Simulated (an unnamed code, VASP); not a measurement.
## Mg in VASP and in the unnamed code

INCAR

```
PREC = Accurate
ENCUT = 520
EDIFF = 1E-6
ISMEAR = 0
SIGMA = 0.15
LREAL = False
LASPH = True
NELM = 60
ALGO = Fast
ISIF = 2
LWAVE = False
LCHARG = False
GGA = PS
NBANDS = 9
```

The input KPOINTS:

```
regular mesh
0
Gamma
  18 18 10
```

File POSCAR:

```
Mg
1.0
    3.2092715325      0.0000000000      0.0000000000
   -1.6046357662      2.7793106748      0.0000000000
    0.0000000000      0.0000000000      5.2103300000
Mg
2
Direct
    0.2812021070      0.6285039603      0.2500000000
    0.6666666667      0.3333333333      0.7500000000
```

Input for the unnamed code:

```yaml
crystal:
  lattice:
    - [3.2092715325, 0.0, 0.0]
    - [-1.6046357662, 2.7793106748, 0.0]
    - [0.0, 0.0, 5.21033]
  atoms:
    - { symbol: Mg, position: [0.281202107, 0.6285039603, 0.25] }
    - { symbol: Mg, position: [0.6666666667, 0.3333333333, 0.75] }
basis:
  ecutwfc: 420
kpoints:
  mp_grid: { grid: [18, 18, 10] }
hamiltonian:
  xc: pbesol
scf:
  occupations: { method: gaussian, width: 0.15 }
output:
  forces: true
  stress: true
  eigenvalues: true
  write_density: true
  write_potential: true
  elf: true
  volumetric_format: npy
```

Alike in both runs: task single point; functional PBEsol; k mesh 18 × 18 × 10; occupations gaussian, width 0.15 eV; no spin polarisation.

|  | VASP | unnamed code |
| --- | --- | --- |
| version | VASP 6.6.1 | unnamed code |
| potentials or method | VASP PAW PBE potentials, release 64 (Mg) | scalar-relativistic, plane waves, PAW |
| plane-wave cutoff (eV) | 520 | 420 |
| valence electrons in the cell | 4 | 20 |

```csv
,VASP,unnamed code,unnamed code less VASP
gap on the k mesh at the Fermi level (eV),none,none,-
pressure (GPa),-1.1,-1.1,+0.06
"traceless stress, the component that is largest in VASP (GPa)",-0.28,-0.28,+0.001
rms of the force components (eV/Å),0.064,0.064,-0.0004
```

VASP's potentials were made for PBE, not for PBEsol. Atom by atom the forces differ by 0.000 eV/Å (rms over components). A gap of «none» marks a metal or a gap that the smearing closes. With one functional, cell and mesh, what is left measures potentials, basis and numerics. VASP's potentials hold 4 valence electrons a cell and the unnamed code's 20, so a difference there can come from the potentials and not from the codes.

Cost of the runs:

- unnamed code: 31 s of wall time on 1 thread of an Arm Neoverse V2, started by `dft run input.yaml --threads 1 --pin off --max-ram 2560MiB --backend cpu --events-out ev --progress --plain --runs-dir out`.

Each time is that of a single run on a host shared with other jobs, which can slow it. A run may also have computed things that aren't shown. The unnamed code was a development build.
